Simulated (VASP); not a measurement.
# K (P6_3/mmc) in VASP: notebook, part 2 of 2

VASP 6.6.1. The steps go on from the part before.

## (5) Single point, PBEsol (71.32 Å³/atom)

This run uses another cell than the first one, of 71.32 Å³/atom.

INCAR

```
SYSTEM = K
ALGO     = Normal         ! electronic algorithm
EDIFF    = 1E-6           ! SCF threshold, eV
ENCUT    = 520            ! plane-wave cutoff, eV
GGA      = PS             ! functional
ISIF     = 2              ! what is computed and relaxed
ISMEAR   = -1             ! smearing method
LASPH    = .TRUE.         ! aspherical terms in the spheres
LCHARG   = .FALSE.        ! write CHGCAR
LREAL    = .FALSE.        ! projectors in reciprocal space
LWAVE    = .FALSE.        ! write WAVECAR
NBANDS   = 16             ! bands
NELM     = 80             ! most SCF steps
PREC     = Accurate       ! precision mode
SIGMA    = 0.1            ! smearing width, eV
```

KPOINTS

```
k-points
0
G
  9 9 5
  0 0 0
```

POSCAR

```
K
1.0
    4.6549393048      0.0000000000      0.0000000000
   -2.3274696524      4.0312956910      0.0000000000
    0.0000000000      0.0000000000      7.6015158847
K
2
Direct
    0.3333333333      0.6666666667      0.2500000000
    0.6666666667      0.3333333333      0.7500000000
```

Potentials or basis: VASP PAW PBE potentials, release 64 (K_sv).

Run with:

```sh
$ cat potpaw_PBE.64/K_sv/POTCAR > POTCAR
$ mpirun -np 1 vasp_std > vasp.out
```

OUTCAR:

```text
SYSTEM = K
   EDIFF = 1E-6
   ENCUT = 520
   GGA = PS
   ISIF = 2
   ISMEAR = -1
   LASPH = .TRUE.
   LREAL = .FALSE.
   NELM = 80
   PREC = Accurate

 ion  position               nearest neighbor table
   1  0.333  0.667  0.250-
   2  0.667  0.333  0.750-

  LATTYP: Found a hexagonal cell.
 ALAT       =     4.6549393048
 C/A-ratio  =     1.6330000000

  Lattice vectors:

 A1 = (   4.6549393048,   0.0000000000,   0.0000000000)
 A2 = (  -2.3274696524,   4.0312956910,   0.0000000000)
 A3 = (   0.0000000000,   0.0000000000,   7.6015158847)

Analysis of symmetry for initial positions (statically):
=====================================================================
 Subroutine PRICEL returns:
 Original cell was already a primitive cell.

 Routine SETGRP: Setting up the symmetry group for a
 hexagonal supercell.

 Subroutine GETGRP returns: Found 24 space group operations
 (whereof 12 operations were pure point group operations)
 out of a pool of 24 trial point group operations.

The static configuration has the point symmetry D_3d.
 The point group associated with its full space group is D_6h.

Analysis of symmetry for dynamics (positions and initial velocities):
=====================================================================
 Subroutine PRICEL returns:
 Original cell was already a primitive cell.

 Routine SETGRP: Setting up the symmetry group for a
 hexagonal supercell.

 Subroutine GETGRP returns: Found 24 space group operations
 (whereof 12 operations were pure point group operations)
 out of a pool of 24 trial point group operations.

The dynamic configuration has the point symmetry D_3d.
 The point group associated with its full space group is D_6h.

 Subroutine INISYM returns: Found 24 space group operations
 (whereof 12 operations are pure point group operations),
 and found     1 'primitive' translations

[... 111 lines left out ...]
   IALGO  =     38    algorithm
   IMIX   =      4    mixing-type and parameters
     AMIX     =   0.40;   BMIX     =  1.00
     AMIX_MAG =   1.60;   BMIX_MAG =  1.00
  volume/ion in A,a.u.               =      71.32       481.31
  Fermi-wavevector in a.u.,A,eV,Ry     =   0.821131  1.551714  9.173822  0.674257
  Thomas-Fermi vector in A             =   1.932236
   LORBIT       =      0    0 simple, 1 ext, 2 COOP (PROOUT), +10 PAW based schemes
   GGA     = PS    functional components
   LHFCALC =     F    Hartree Fock is set to
   AEXX    =    0.0000 exact exchange contribution
   IVDW    =     0    specifies the selected vdW correction
   LEPSILON=     F    determine dielectric tensor
   LRPA    =     F    only Hartree local field effects (RPA)
 non-spin polarized calculation
  energy-cutoff  :      520.00
  volume of cell :      142.65
 maximum number of plane-waves:      3863
 NGX is ok and might be reduce to    36

 number of electron      18.0000000 magnetization

 Free energy of the ion-electron system (eV)
  ---------------------------------------------------
  ext. energy  EPLUGINS =         0.00000000
  ---------------------------------------------------
  free energy    TOTEN  =        -2.29419754 eV

  energy without entropy =       -2.24670619  energy(sigma->0) =       -2.27045187

 E-fermi :  -0.0935     XC(G=0):  -5.7728

 val. band max:       -0.1925924121   @ k =   0.1111   0.1111   0.2000
 cond. band min:      -0.0850251987   @ k =   0.2222  -0.0000   0.2000
 fundamental gap:      0.1075672135
 Fermi energy:        -0.0935372093

 k-point     1 :       0.0000    0.0000    0.0000
  band No.  band energies     occupation
      1     -32.0680      2.00000
      2     -32.0636      2.00000
      3     -15.6518      2.00000
      4     -15.5874      2.00000
      5     -15.5874      2.00000
      6     -15.5769      2.00000
[... 433 lines left out ...]
      3     -15.6310      2.00000
      4     -15.6290      2.00000
      5     -15.6290      2.00000
      6     -15.6129      2.00000
[... 8 lines left out ...]
     15       3.3335      0.00000
     16       4.4824      0.00000

 [... further k-points ...]

------------------------ aborting loop because EDIFF is reached ----------------------------------------

  FORCE on cell =-STRESS in cart. coord.  units (eV):
  Direction    XX          YY          ZZ          XY          YZ          ZX
  --------------------------------------------------------------------------------------
  -------------------------------------------------------------------------------------
  Total       -0.0320064     -0.0320064      0.0214828      0.0000000     -0.0000000      0.0000000
  in kB       -0.3594916     -0.3594916      0.2412921      0.0000000     -0.0000000      0.0000000
  external PRESSURE =      -0.1592304 kB  Pullay stress =       0.0000000 kB

 VOLUME and BASIS-vectors are now :
 -----------------------------------------------------------------------------
  energy-cutoff  :      520.00
  volume of cell :      142.65
      direct lattice vectors                 reciprocal lattice vectors
     4.654939305  0.000000000  0.000000000     0.214825572  0.124029602  0.000000000
    -2.327469652  4.031295691  0.000000000     0.000000000  0.248059204  0.000000000
     0.000000000  0.000000000  7.601515885     0.000000000  0.000000000  0.131552708

 POSITION                                       TOTAL-FORCE (eV/Angst)
 -----------------------------------------------------------------------------------
     -0.00000      2.68753      1.90038         0.000000      0.000000     -0.000000
      2.32747      1.34377      5.70114        -0.000000     -0.000000      0.000000
 -----------------------------------------------------------------------------------
    total drift:                               -0.000000      0.000000     -0.000000

  FREE ENERGIE OF THE ION-ELECTRON SYSTEM (eV)
  ---------------------------------------------------
  free  energy   TOTEN  =        -2.2941975435 eV

  energy  without entropy=       -2.2467061893  energy(sigma->0) =       -2.27045187
```

OSZICAR:

```text
N       E                     dE             d eps       ncg     rms          rms(c)
DAV:   1     0.114510044061E+03    0.11451E+03   -0.76752E+03  1152   0.893E+02
DAV:   2     0.626927917605E+01   -0.10824E+03   -0.10606E+03  1448   0.264E+02
DAV:   3    -0.188036883681E+01   -0.81496E+01   -0.81283E+01  2176   0.525E+01
DAV:   4    -0.229253742381E+01   -0.41217E+00   -0.41210E+00  1632   0.868E+00
DAV:   5    -0.229893980431E+01   -0.64024E-02   -0.64022E-02  1920   0.901E-01    0.284E+00
DAV:   6    -0.229506861291E+01    0.38712E-02   -0.56012E-03  1584   0.530E-01    0.183E+00
DAV:   7    -0.229414611944E+01    0.92249E-03   -0.11736E-02  1520   0.652E-01    0.134E-01
DAV:   8    -0.229417518673E+01   -0.29067E-04   -0.18257E-03  1656   0.355E-01    0.403E-02
DAV:   9    -0.229419310252E+01   -0.17916E-04   -0.56349E-05  2088   0.390E-02    0.181E-02
DAV:  10    -0.229419748211E+01   -0.43796E-05   -0.52801E-06  1648   0.168E-02    0.407E-03
DAV:  11    -0.229419754349E+01   -0.61381E-07   -0.78905E-08  1096   0.200E-03
   1 F= -.22941975E+01 E0= -.22704519E+01  d E =-.474914E-01
```

stdout:

```text
POSCAR found type information on POSCAR K
 POSCAR found :  1 types and       2 ions
 scaLAPACK will be used
 -----------------------------------------------------------------------------
|                                                                             |
|                                                                             |
|     You enforced a specific xc type in the INCAR file but a different       |
|     I HOPE YOU KNOW WHAT YOU ARE DOING!                                     |
|                                                                             |
 -----------------------------------------------------------------------------

 LDA part: xc-table for (Slater+PW92), standard interpolation
 POSCAR, INCAR and KPOINTS ok, starting setup
 FFT: planning ... GRIDC
 FFT: planning ... GRID_SOFT
 FFT: planning ... GRID
 WAVECAR not read
 entering main loop
```

Wall time 56 s (1 thread of Intel Xeon Platinum 8488C (Sapphire Rapids), shared host); peak memory 0.27 GiB.

What came out:

| Item | Value |
| --- | --- |
| Free energy | -2.2942 eV |
| Pressure | 0.0 GPa |
| Band gap on the k mesh | zero (bands 9 and 10 overlap by 2.22 eV) |

Levels at points of the mesh, in eV from the Fermi level:
| k point | band 6 | band 7 | band 8 | band 9 | band 10 | band 11 | band 12 | band 13 |
| --- | --- | --- | --- | --- | --- | --- | --- | --- |
| (0.00, 0.00, 0.00) | -15.48 | -15.48 | -15.48 | -2.21 | 0.31 | 0.55 | 4.11 | 4.11 |

Caveat: the PAW data sets were made with another functional, which shifts forces and pressure a little.

## (6) Single point, PBEsol (74.18 Å³/atom)

This run uses another cell than the first one, of 74.18 Å³/atom.

INCAR

```
SYSTEM = K
ALGO = Normal ; EDIFF = 1E-6
ENCUT = 520 ; GGA = PS
ISIF = 2 ; ISMEAR = -1
LASPH = .TRUE. ; LCHARG = .FALSE.
LREAL = .FALSE. ; LWAVE = .FALSE.
NBANDS = 16 ; NELM = 60
PREC = Accurate ; SIGMA = 0.1
```

KPOINTS is that of step 5.

POSCAR

```
K
1.0
    4.7161955309      0.0000000000      0.0000000000
   -2.3580977654      4.0843451389      0.0000000000
    0.0000000000      0.0000000000      7.7015473019
K
2
Direct
    0.3333333333      0.6666666667      0.2500000000
    0.6666666667      0.3333333333      0.7500000000
```

Potentials or basis: VASP PAW PBE potentials, release 64 (K_sv).

Run with:

```sh
$ cat potpaw_PBE.64/K_sv/POTCAR > POTCAR
$ mpirun -np 1 vasp_std > vasp.out
```

Run time: 49 s. Hardware: 1 thread of Intel Xeon Platinum 8488C (Sapphire Rapids), shared host; peak memory 0.27 GiB.

Results (log left out):

| Item | Value |
| --- | --- |
| Free energy | -2.2918 eV |
| Pressure | -0.1 GPa |
| Band gap on the k mesh | zero (bands 9 and 10 overlap by 2.19 eV) |

Levels at points of the mesh, in eV from the Fermi level:
```
           k point  band 7  band 8  band 9  band 10  band 11  band 12
(0.00, 0.00, 0.00)  -15.51  -15.51   -2.15     0.31     0.54     4.07
```

Caveat: the PAW data sets were made with another functional, which shifts forces and pressure a little.

## (7) Summary

| cell | gap on the mesh (eV) | pressure (GPa) |
| --- | --- | --- |
| a = 4.461, b = 4.461, c = 7.284 Å, angles 90.0, 90.0, 120.0°, 2 atoms | none | 0.6 |
| a = 4.527, b = 4.527, c = 7.393 Å, angles 90.0, 90.0, 120.0°, 2 atoms | none | 0.3 |
| a = 4.592, b = 4.592, c = 7.499 Å, angles 90.0, 90.0, 120.0°, 2 atoms | none | 0.1 |
| a = 4.655, b = 4.655, c = 7.602 Å, angles 90.0, 90.0, 120.0°, 2 atoms | none | 0.0 |
| a = 4.716, b = 4.716, c = 7.702 Å, angles 90.0, 90.0, 120.0°, 2 atoms | none | -0.1 |

Alike in all rows: task single point; level PBEsol; potentials or basis VASP PAW PBE potentials, release 64 (K_sv); no spin polarisation; k mesh 9 × 9 × 5; cutoff (eV) 520; smearing fermi-dirac 0.1 eV.

Caveats: the PAW data sets were made with another functional, which shifts forces and pressure a little.

Total energies depend on the potentials used, so only differences within one code and one set of settings carry meaning.

The gap in the log of VASP goes by the Fermi energy; the results here count the filled bands.